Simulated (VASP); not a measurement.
Input of a VASP 6.6.1 run:

The input INCAR:

```
  PREC = Accurate
  ENCUT = 600
  EDIFF = 1E-6
  ISMEAR = -1
  SIGMA = 0.1
  LREAL = False
  LASPH = True
  NELM = 120
  ALGO = Normal
  ISIF = 2
  LWAVE = False
  LCHARG = False
  GGA = PE
  NBANDS = 22
  GGA_COMPAT = False
```

File KPOINTS:

```
Automatic mesh
0
Gamma
  2 2 2
  0.5 0.5 0.5
```

Contents of POSCAR:

```
Mg4O3
1.0
    4.2500000000      0.0000000000      0.0000000000
    0.0000000000      4.2500000000      0.0000000000
    0.0000000000      0.0000000000      4.2500000000
Mg O
4 3
Direct
    0.0104985110      0.0103215539      0.9702709785
    0.4956169530      0.5007913574      0.0190661036
    0.5055092497      0.0068310164      0.5057950006
    0.0042283325      0.4903589596      0.4887552574
    0.4867627906      0.9928683693      0.9949231697
    0.0132276813      0.5042730707      0.0246465530
    0.9970149402      0.0054140772      0.4908544712
```

Potentials or basis: VASP PAW PBE potentials, release 64 (Mg, O).

Run with:

```bash
$ cat potpaw_PBE.64/Mg/POTCAR potpaw_PBE.64/O/POTCAR > POTCAR
$ mpirun -np 1 vasp_std > vasp.out
```

(1) What does it give for the largest force?

(2) Predict the pressure.

Answers

(1) 1.369 eV/Å.

(2) 5.1 GPa.

Caveat: the k points lie up to 0.74 Å⁻¹ apart; forces of over 1 eV/Å act on the atoms, so gaps and moduli don't describe the material at rest.

Cost: the PBE single point behind this (7 atoms in its input) took 7 s (wall time) on one MPI rank of Intel Xeon 6975P-C (Granite Rapids). The host was shared with other jobs.
